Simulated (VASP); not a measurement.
Set up this calculation in VASP 6.6.1, as the native input.

```
Task                   : single point
Functional             : PBE
Potentials or basis    : VASP PAW PBE potentials, release 64 (Tm_3, F), 4f in core
Cutoff                 : 600 eV
k mesh                 : 10 × 10 × 4
Occupations            : gaussian, width 0.1 eV
Spin                   : no spin polarisation
Dipole correction      : no
Further INCAR settings : ALGO = Normal; EDIFF = 1e-06; NBANDS = 44
```

The structure of Tm3F lies in POSCAR:

```
Tm3F
1.0
    3.5203654946      0.0000000000      0.0000000000
    0.0000000000      3.5340428935      0.0000000000
    0.0000000000      0.0000000000     16.9204758371
Tm F
6 2
Direct
    0.5000000000      0.5004024932      0.2527877309
    0.0000000000      0.4995975068      0.7527877309
    0.0000000000      0.0003961345      0.3985011905
    0.5000000000      0.9996038655      0.8985011905
    0.0000000000      0.0003693181      0.1147817446
    0.5000000000      0.9996306819      0.6147817446
    0.0000000000      0.9998506288      0.9837376162
    0.5000000000      0.0001493712      0.4837376162
```

The input as run:

INCAR

```
PREC = Accurate
ENCUT = 600
EDIFF = 1E-6
ISMEAR = 0
SIGMA = 0.1
LREAL = False
LASPH = True
NELM = 200
ALGO = Normal
ISIF = 2
LWAVE = False
LCHARG = False
GGA = PE
NBANDS = 44
GGA_COMPAT = False
LMAXMIX = 6
```

KPOINTS

```
regular mesh
0
Gamma
  10 10 4
```

Potentials or basis: VASP PAW PBE potentials, release 64 (Tm_3, F), 4f in core.

Run with:

```bash
$ cat potpaw_PBE.64/Tm_3/POTCAR potpaw_PBE.64/F/POTCAR > POTCAR
$ mpirun -np 1 vasp_std > vasp.out
```

It gave:

```json
{
  "Pressure": "0.6 GPa",
  "Largest force": "0.052 eV/Å",
  "Band gap on the k mesh": "zero (bands 34 and 35 overlap by 0.78 eV)"
}
```

Caveat: spin-orbit coupling is left out, which moves the levels of the heavy elements; the 4f electrons are frozen in the core, so they carry no moment and show no levels; the run has no spin polarisation.

It took 17 min on 1 thread of Intel(R) Xeon(R) Platinum 8488C (Sapphire Rapids) (shared host), peak memory 0.95 GiB.
